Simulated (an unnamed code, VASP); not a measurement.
## Ge in VASP and in the unnamed code

INCAR

```
SYSTEM = Ge
  ALGO = Normal
  EDIFF = 1E-7
  ENCUT = 520
  GGA = PE
  ISIF = 2
  ISMEAR = -1
  LASPH = .True.
  LCHARG = .False.
  LREAL = .False.
  LWAVE = .False.
  NBANDS = 28
  NELM = 100
  PREC = Accurate
  SIGMA = 0.1
```

File KPOINTS:

```
k-points
0
Gamma
  10 10 15
  0 0 0
```

Contents of POSCAR:

```
Ge
1.0
    4.7039951771      0.0000000000      0.0000000000
   -2.3519975885      4.0737793226      0.0000000000
    0.0000000000      0.0000000000      2.6701008653
Ge
3
Direct
    0.0000000000      1.0000000000      0.0000000000
    0.3333333333      0.6666666667      0.5000000000
    0.6666666667      0.3333333333      0.5000000000
```

Input for the unnamed code:

```yaml
crystal:
  lattice:
    - [4.7039951771, 0.0, 0.0]
    - [-2.3519975885, 4.0737793226, 0.0]
    - [0.0, 0.0, 2.6701008653]
  atoms:
    - { symbol: Ge, position: [0.0, 1.0, 0.0] }
    - { symbol: Ge, position: [0.3333333333, 0.6666666667, 0.5] }
    - { symbol: Ge, position: [0.6666666667, 0.3333333333, 0.5] }
hamiltonian:
  xc: pbe
  pseudopotentials:
    kind: paw
    paw:
      Ge: "pseudopotentials/Ge.paw"
basis:
  ecutwfc: 420
  fft_grid_basis: typed
kpoints:
  mp_grid: { grid: [10, 10, 15], shift: [0, 0, 0] }
magnetization:
  spin_polarized: false
scf:
  occupations: { method: fermi_dirac, width: 0.1 }
output:
  stress: true
```

Alike in both runs: task single point; functional PBE; k mesh 10 × 10 × 15; occupations fermi-dirac, width 0.1 eV; no spin polarisation.

|  | VASP | unnamed code |
| --- | --- | --- |
| version | VASP 6.6.1 | unnamed code |
| potentials or method | VASP PAW PBE potentials, release 64 (Ge_d) | plane waves (420 eV) with PAW, scalar-relativistic |
| plane-wave cutoff (eV) | 520 | 420 |
| valence electrons in the cell | 42 | 42 |

```tsv
	VASP	unnamed code	unnamed code less VASP
pressure (GPa)	11.1	11.1	-0.04
traceless stress, the component that is largest in VASP (GPa)	0.51	0.51	+0.004
```

The functional is the same, so the differences come from potentials, cutoffs and numerics.
